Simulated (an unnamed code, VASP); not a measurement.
**Two plane-wave programs on OsPd**

```
CELL_PARAMETERS angstrom
3.07354 0.00000 0.00000
0.00000 3.07354 0.00000
0.00000 0.00000 3.07354
ATOMIC_POSITIONS crystal
Pd 0.50000 0.50000 0.50000
Os 0.00000 0.00000 0.00000
```

Alike in both runs: functional r2SCAN; k mesh 6 × 6 × 6; occupations gaussian, width 0.1 eV; no spin polarisation.

The unnamed code relaxed the structure, and its values are those at the end. VASP's run is a single point on that final structure, the one shown.

|  | VASP | unnamed code |
| --- | --- | --- |
| version | VASP 6.6.1 | unnamed code |
| potentials or method | VASP PAW PBE potentials, release 64 (Pd, Os) | scalar-relativistic, plane waves, PAW |
| plane-wave cutoff (eV) | 520 | 500 |
| valence electrons in the cell | 18 | 34 |

```tsv
	VASP	unnamed code	unnamed code less VASP
gap on the k mesh at the Fermi level (eV)	none	none	-
pressure (GPa)	0.7	0.0	-0.68
```

VASP's potentials were made for PBE, not for r2SCAN. A gap of «none» marks a metal or a gap that the smearing closes. VASP's potentials hold 18 valence electrons a cell and the unnamed code's 34, so a difference there can come from the potentials and not from the codes.

Neither program's run includes spin-orbit coupling.

Cost of the runs:

- unnamed code: 15 s of wall time on 1 thread of an Intel Xeon at 2.7 GHz, started by `dft run input.yaml --threads 1 --pin off --max-ram 2560MiB --backend cpu --events-out ev --progress --plain --runs-dir out`.

Each run was timed once on a shared host, so it is rough. The unnamed code's time covers its whole relaxation, of 5 steps. The unnamed code was a development build. These times show the scale of the cost.
